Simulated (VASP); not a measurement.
The system is HfH3Cl.

```
Hf H Cl
1.0
     4.08000    0.00000    0.00000
     0.00000    4.08000    0.00000
     0.00000    0.00000    4.08000
Hf H Cl
1 3 1
Direct
  0.00000 0.00000 0.00000
  0.50000 0.00000 0.00000
  0.00000 0.50000 0.00000
  0.00000 0.00000 0.50000
  0.50000 0.50000 0.50000
```

| Quantity | Value |
| --- | --- |
| Program | VASP 6.6.1 |
| Task | relaxation of cell and atoms |
| Functional | PBE |
| Potentials or basis | VASP PAW PBE potentials, release 64 (Hf_pv, H, Cl) |
| Cutoff | 500 eV |
| k mesh | 3 × 3 × 3 |
| Occupations | gaussian, width 0.15 eV |
| Spin | no spin polarisation |

At the start: pressure -9.8 GPa; volume 13.58 Å³/atom.

Where does the relaxation end?

Over 3 steps the energy falls by 75.4 meV/atom and the volume is 11.48 Å³/atom (-15.5 %); space group Pm-3m (No. 221, to 0.1 Å) before and after.

Step by step:
| step | energy change (eV) | largest force (eV/Å) | pressure (GPa) | volume (Å³) |
| --- | --- | --- | --- | --- |
| 1 | 0.0000 | 0.0000 | -9.80 | 67.92 |
| 2 | -0.3436 | 0.0000 | -3.57 | 60.07 |
| 3 | -0.3771 | 0.0000 | -0.35 | 57.42 |

Final structure:
```
Hf H Cl
1.0
     3.85794    0.00000    0.00000
     0.00000    3.85794    0.00000
     0.00000    0.00000    3.85794
Hf H Cl
1 3 1
Direct
  0.00000 0.00000 0.00000
  0.50000 0.00000 0.00000
  0.00000 0.50000 0.00000
  0.00000 0.00000 0.50000
  0.50000 0.50000 0.50000
```

Caveat: the k points lie up to 0.54 Å⁻¹ apart in the final cell; the volume moved by over 15 % at a fixed basis, so the end points are rough.

Run time: the PBE cell relaxation behind this (5 atoms in its input) needed 25 s (wall time) on one MPI rank of Intel Xeon 8481C. The command was `mpirun -np 1 vasp_std > vasp.out`. The host was shared with other jobs, which can slow a run.
